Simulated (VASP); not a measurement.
# CeO2 (Fm-3m) in VASP: a series of runs

Runs on CeO2. Level: PBE. Tasks: relaxation of cell and atoms, single point.

Program: VASP 6.6.1. These are calculated values, not measurements. Logs are shortened: lines on timing, memory, paths and dates and some standing lists are left out, and cuts for length are marked.

### Step 1. The cell of the first run

It takes space group Fm-3m (No. 225, cubic). Conventional cell: a = 5.464 Å, b = 5.464 Å, c = 5.464 Å, α = 90.00°, β = 90.00°, γ = 90.00°. Within 3.1 Å of Ce (site symmetry m-3m) lie 8 O at 2.37 Å. Within 3.1 Å of O (site symmetry -43m) lie 4 Ce at 2.37 Å and 6 O at 2.73 Å.

### Step 2. Relaxation of cell and atoms, PBE, target pressure 10 GPa, at which the enthalpy is minimised

File INCAR:

```
  ALGO = Normal
  EDIFF = 1E-7
  EDIFFG = -0.003
  ENCUT = 600
  GGA = PE
  GGA_COMPAT = F
  IBRION = 2
  ISIF = 3
  ISMEAR = 0
  LASPH = T
  LCHARG = F
  LMAXMIX = 6
  LREAL = F
  LWAVE = F
  NELM = 200
  NELMIN = 4
  NSW = 80
  PREC = Accurate
  PSTRESS = 100.0
  SIGMA = 0.01
```

File KPOINTS:

```
k-points
0
Gamma
  8 8 8
```

File POSCAR:

```
CeO2
1.0
    0.0000000000      2.7320154904      2.7320154904
    2.7320154904      0.0000000000      2.7320154904
    2.7320154904      2.7320154904      0.0000000000
Ce O
1 2
Direct
    0.0000000000      0.0000000000      0.0000000000
    0.2500000000      0.2500000000      0.2500000000
    0.7500000000      0.7500000000      0.7500000000
```

Potentials or basis: VASP PAW PBE potentials, release 64 (Ce, O).

Run with:

```bash
> cat potpaw_PBE.64/Ce/POTCAR potpaw_PBE.64/O/POTCAR > POTCAR
> mpirun -np 1 vasp_std > vasp.out
```

OUTCAR:

```text
EDIFF = 1E-7
   EDIFFG = -0.003
   ENCUT = 600
   GGA = PE
   IBRION = 2
   ISIF = 3
   ISMEAR = 0
   LASPH = T
   LREAL = F
   NELM = 200
   NELMIN = 4
   NSW = 80
   PREC = Accurate
   PSTRESS = 100.0

 ion  position               nearest neighbor table
   1  0.000  0.000  0.000-   3 2.37   3 2.37   3 2.37   2 2.37   2 2.37   2 2.37   3 2.37   2 2.37

   2  0.250  0.250  0.250-   1 2.37   1 2.37   1 2.37   1 2.37
   3  0.750  0.750  0.750-   1 2.37   1 2.37   1 2.37   1 2.37

  LATTYP: Found a face centered cubic cell.
 ALAT       =     5.4640309808

  Lattice vectors:

 A1 = (   0.0000000000,   2.7320154904,   2.7320154904)
 A2 = (   2.7320154904,   0.0000000000,   2.7320154904)
 A3 = (   2.7320154904,   2.7320154904,   0.0000000000)

Analysis of symmetry for initial positions (statically):
=====================================================================
 Subroutine PRICEL returns:
 Original cell was already a primitive cell.

 Routine SETGRP: Setting up the symmetry group for a
 face centered cubic supercell.

 Subroutine GETGRP returns: Found 48 space group operations
 (whereof 48 operations were pure point group operations)
 out of a pool of 48 trial point group operations.

The static configuration has the point symmetry O_h .

Analysis of symmetry for dynamics (positions and initial velocities):
=====================================================================
 Subroutine PRICEL returns:
 Original cell was already a primitive cell.

 Routine SETGRP: Setting up the symmetry group for a
 face centered cubic supercell.

 Subroutine GETGRP returns: Found 48 space group operations
 (whereof 48 operations were pure point group operations)
 out of a pool of 48 trial point group operations.

The dynamic configuration has the point symmetry O_h .

 Subroutine INISYM returns: Found 48 space group operations
 (whereof 48 operations are pure point group operations),
 and found     1 'primitive' translations

----------------------------------------------------------------------------------------

                                     Primitive cell

  volume of cell :      40.7830

  direct lattice vectors                    reciprocal lattice vectors
     0.000000000  2.732015490  2.732015490    -0.183015068  0.183015068  0.183015068
     2.732015490  0.000000000  2.732015490     0.183015068 -0.183015068  0.183015068
     2.732015490  2.732015490  0.000000000     0.183015068  0.183015068 -0.183015068

  length of vectors
     3.863653359  3.863653359  3.863653359     0.316991396  0.316991396  0.316991396

  position of ions in fractional coordinates (direct lattice)
     0.000000000  0.000000000  0.000000000
     0.250000000  0.250000000  0.250000000
     0.750000000  0.750000000  0.750000000

  ion indices of the primitive-cell ions
   primitive index   ion index
                 1           1
                 2           2
                 3           3

----------------------------------------------------------------------------------------

 KPOINTS: k-points

Automatic generation of k-mesh.
 Grid dimensions read from file:
 generate k-points for:    8    8    8

 Generating k-lattice:

  Cartesian coordinates                     Fractional coordinates (reciprocal lattice)
    -0.022876883  0.022876883  0.022876883     0.125000000  0.000000000  0.000000000
     0.022876883 -0.022876883  0.022876883     0.000000000  0.125000000  0.000000000
     0.022876883  0.022876883 -0.022876883     0.000000000  0.000000000  0.125000000

  Length of vectors
     0.039623924  0.039623924  0.039623924

  Shift w.r.t. Gamma in fractional coordinates (k-lattice)
     0.000000000  0.000000000  0.000000000

 Subroutine IBZKPT returns following result:
 ===========================================

 Found     29 irreducible k-points:

 Following reciprocal coordinates:
            Coordinates               Weight
  0.000000  0.000000  0.000000      1.000000
  0.125000  0.000000  0.000000      8.000000
  0.250000  0.000000  0.000000      8.000000
  0.375000  0.000000  0.000000      8.000000
  0.500000  0.000000  0.000000      4.000000
  0.125000  0.125000  0.000000      6.000000
[... 16 lines left out ...]
  0.500000  0.250000  0.125000     48.000000
 -0.375000  0.250000  0.125000     24.000000
 [... further k-points ...]
   k-points           NKPTS =     29   k-points in BZ     NKDIM =     29   number of bands    NBANDS=     16
   number of dos      NEDOS =    301   number of ions     NIONS =      3
   total plane-waves  NPLWV =  32768
   dimension x,y,z NGX =    32 NGY =   32 NGZ =   32
   dimension x,y,z NGXF=    64 NGYF=   64 NGZF=   64
   ions per type =               1   2
   NGX,Y,Z   is equivalent  to a cutoff of  13.77, 13.77, 13.77 a.u.
   NGXF,Y,Z  is equivalent  to a cutoff of  27.54, 27.54, 27.54 a.u.
 SYSTEM =  unknown system
   PREC   = accura    normal or accurate (medium, high low for compatibility)
   ISTART =      0    job   : 0-new  1-cont  2-samecut
   ICHARG =      2    charge: 1-file 2-atom 10-const
   ISPIN  =      1    spin polarized calculation?
   LNONCOLLINEAR =      F non collinear calculations
   LSORBIT =      F    spin-orbit coupling
   LASPH  =      T    aspherical Exc in radial PAW
   ENCUT  =  600.0 eV  44.10 Ry    6.64 a.u.   7.72  7.72  7.72*2*pi/ulx,y,z
   NELM   =    200;   NELMIN=  4; NELMDL= -5     # of ELM steps
   EDIFF  = 0.1E-06   stopping-criterion for ELM
   LREAL  =      F    real-space projection
   EDIFFG = -.3E-02   stopping-criterion for IOM
   NSW    =     80    number of steps for IOM
   IBRION =      2    ionic relax: 0-MD 1-quasi-New 2-CG
   NFREE  =      1    steps in history (QN), initial steepest desc. (CG)
   ISIF   =      3    stress and relaxation
   ISYM   =      2    0-nonsym 1-usesym 2-fastsym
   POTIM  = 0.5000    time-step for ionic-motion
   TEBEG  =    0.0;   TEEND  =   0.0 temperature during run
   PSTRESS=  100.0 pullay stress
   NELECT =      24.0000    total number of electrons
   NUPDOWN=      -1.0000    fix difference up-down
   EMIN   =  10.00;   EMAX   =-10.00  energy-range for DOS
   EFERMI =   0.00;   METHOD = LEGACY
   ISMEAR =     0;   SIGMA  =   0.01  broadening in eV -4-tet -1-fermi 0-gaus
   EFERMI_NEDOS =   21; number of points for ismear=-14 and -15
   IALGO  =     38    algorithm
   IMIX   =      4    mixing-type and parameters
     AMIX     =   0.40;   BMIX     =  1.00
     AMIX_MAG =   1.60;   BMIX_MAG =  1.00
  volume/ion in A,a.u.               =      13.59        91.74
  Fermi-wavevector in a.u.,A,eV,Ry     =   1.371888  2.592493 25.607219  1.882078
  Thomas-Fermi vector in A             =   2.497545
   LORBIT       =      0    0 simple, 1 ext, 2 COOP (PROOUT), +10 PAW based schemes
   GGA     = PE    functional components
   LHFCALC =     F    Hartree Fock is set to
   AEXX    =    0.0000 exact exchange contribution
   IVDW    =     0    specifies the selected vdW correction
   LEPSILON=     F    determine dielectric tensor
   LRPA    =     F    only Hartree local field effects (RPA)
 conjugate gradient relaxation of ions
 non-spin polarized calculation
 Gauss-broadening in eV      SIGMA  =   0.01
  energy-cutoff  :      600.00
  volume of cell :       40.78
 maximum number of plane-waves:      1380
   NGX = 15   NGY = 15   NGZ = 15

--------------------------------------- Ionic step        1  -------------------------------------------

 number of electron      23.9999993 magnetization

 Free energy of the ion-electron system (eV)
  ---------------------------------------------------
  ext. energy  EPLUGINS =         0.00000000
  ---------------------------------------------------
  free energy    TOTEN  =       -26.23505126 eV

  energy without entropy =      -26.23505126  energy(sigma->0) =      -26.23505126

------------------------ aborting loop because EDIFF is reached ----------------------------------------

  FORCE on cell =-STRESS in cart. coord.  units (eV):
  Direction    XX          YY          ZZ          XY          YZ          ZX
  --------------------------------------------------------------------------------------
  -------------------------------------------------------------------------------------
  Total       -0.0234496     -0.0234496     -0.0234496      0.0000000      0.0000000      0.0000000
  in kB       -0.9212263     -0.9212263     -0.9212263      0.0000000      0.0000000      0.0000000
  external PRESSURE =    -100.9212263 kB  Pullay stress =     100.0000000 kB
[... 102 lines left out ...]
  enthalpy is  TOTEN    =       -23.7576171552 eV   P V=        2.4190616047

--------------------------------------- Ionic step        4  -------------------------------------------

 number of electron      24.0000000 magnetization

 Free energy of the ion-electron system (eV)
  ---------------------------------------------------
  ext. energy  EPLUGINS =         0.00000000
  ---------------------------------------------------
  free energy    TOTEN  =       -26.17422107 eV

  energy without entropy =      -26.17422107  energy(sigma->0) =      -26.17422107

 E-fermi :   5.6941     XC(G=0): -11.4493

 val. band max:        5.5911749724   @ k =  -0.2500   0.2500   0.0000
 cond. band min:       7.6082285684   @ k =   0.5000   0.0000   0.0000
 fundamental gap:      2.0170535960
 Fermi energy:         5.6940868786

 k-point     1 :       0.0000    0.0000    0.0000
  band No.  band energies     occupation
      1     -26.7969      2.00000
      2     -10.7987      2.00000
      3      -9.8589      2.00000
      4      -8.9130      2.00000
      5      -8.9130      2.00000
      6      -8.9130      2.00000
[... 8 lines left out ...]
     15       7.9565      0.00000
     16       8.2264      0.00000
[... 420 lines left out ...]
  band No.  band energies     occupation
      1     -26.5190      2.00000
      2     -12.7972      2.00000
      3     -11.8538      2.00000
      4      -9.3449      2.00000
      5      -7.9106      2.00000
      6      -6.8252      2.00000
[... 8 lines left out ...]
     15       7.8961      0.00000
     16       7.9558      0.00000

 [... further k-points ...]
[... 5 lines left out ...]
  --------------------------------------------------------------------------------------
  -------------------------------------------------------------------------------------
  Total        2.4179686      2.4179686      2.4179686     -0.0000000      0.0000000     -0.0000000
  in kB      100.0575851    100.0575851    100.0575851     -0.0000000      0.0000000     -0.0000000
  external PRESSURE =       0.0575851 kB  Pullay stress =     100.0000000 kB
[... 18 lines left out ...]
  FREE ENERGIE OF THE ION-ELECTRON SYSTEM (eV)
  ---------------------------------------------------
  free  energy   TOTEN  =       -26.1742210654 eV

  energy  without entropy=      -26.1742210654  energy(sigma->0) =      -26.17422107

  enthalpy is  TOTEN    =       -23.7576440802 eV   P V=        2.4165769852

 reached required accuracy - stopping structural energy minimisation
```

Run time: 96 s. Hardware: 1 thread of Intel Xeon (Emerald Rapids), shared host; peak memory 0.21 GiB.

What came out:

- Free energy: -26.1742 eV
- Relaxed volume: 12.91 Å³/atom
- Relaxed cell: a = 3.797 Å, b = 3.797 Å, c = 3.797 Å, α = 60.00°, β = 60.00°, γ = 60.00°
- Space group after relaxing (to 0.1 Å): Fm-3m (No. 225)
- Energy change on relaxing (the run minimises the enthalpy): +20.3 meV/atom
- Ionic steps: 4
- Pressure after relaxing: 10.0 GPa
- Band gap on the k mesh: 2.02 eV (least direct gap 2.13 eV)

Step by step:
```
step  energy change (eV)  largest force (eV/Å)  pressure (GPa)  volume (Å³)
   1              0.0000                0.0000           -0.09        40.78
   2              0.3888                0.0000           28.94        35.93
   3              0.0584                0.0000            9.78        38.76
   4              0.0608                0.0000           10.01        38.72
```

Final structure:
```
CELL_PARAMETERS angstrom
0.00000 2.68510 2.68510
2.68510 0.00000 2.68510
2.68510 2.68510 0.00000
ATOMIC_POSITIONS crystal
Ce 0.00000 0.00000 0.00000
O 0.25000 0.25000 0.25000
O 0.75000 0.75000 0.75000
```

Caveat: the cell is relaxed towards a set pressure, so the run minimises the enthalpy, not the energy; spin-orbit coupling is left out, which moves the levels of the heavy elements. A k mesh can miss the band edges.

### Step 3. Single point, PBE

File INCAR:

```
ALGO = Normal
EDIFF = 1E-6
ENCUT = 600
GGA = PE
GGA_COMPAT = False
ISIF = 2
ISMEAR = 0
LASPH = True
LCHARG = False
LMAXMIX = 6
LREAL = False
LWAVE = False
NBANDS = 19
NELM = 200
PREC = Accurate
SIGMA = 0.01
```

KPOINTS is that of step 2.

POSCAR is that of step 2.

Potentials or basis: VASP PAW PBE potentials, release 64 (Ce, O).

Run with:

```bash
> cat potpaw_PBE.64/Ce/POTCAR potpaw_PBE.64/O/POTCAR > POTCAR
> mpirun -np 1 vasp_std > vasp.out
```

Wall time 80 s (1 thread of Intel Xeon (Emerald Rapids), shared host); peak memory 0.2 GiB.

Results (log left out):

```
Free energy            : -26.2351 eV
Pressure               : -0.1 GPa
Band gap on the k mesh : 1.87 eV (least direct gap 1.97 eV)
```

Levels at points of the mesh, in eV from the valence-band top:
```
           k point  band 10  band 11  band 12  band 13  band 14  band 15
(0.00, 0.00, 0.00)    -0.57    -0.57    -0.57     2.17     2.17     2.17
(0.50, 0.00, 0.00)    -1.18    -0.78    -0.78     1.87     2.04     2.04
(0.50, 0.50, 0.00)    -0.73    -0.73    -0.58     1.91     1.99     1.99
```

Caveat: spin-orbit coupling is left out, which moves the levels of the heavy elements. A k mesh can miss the band edges.
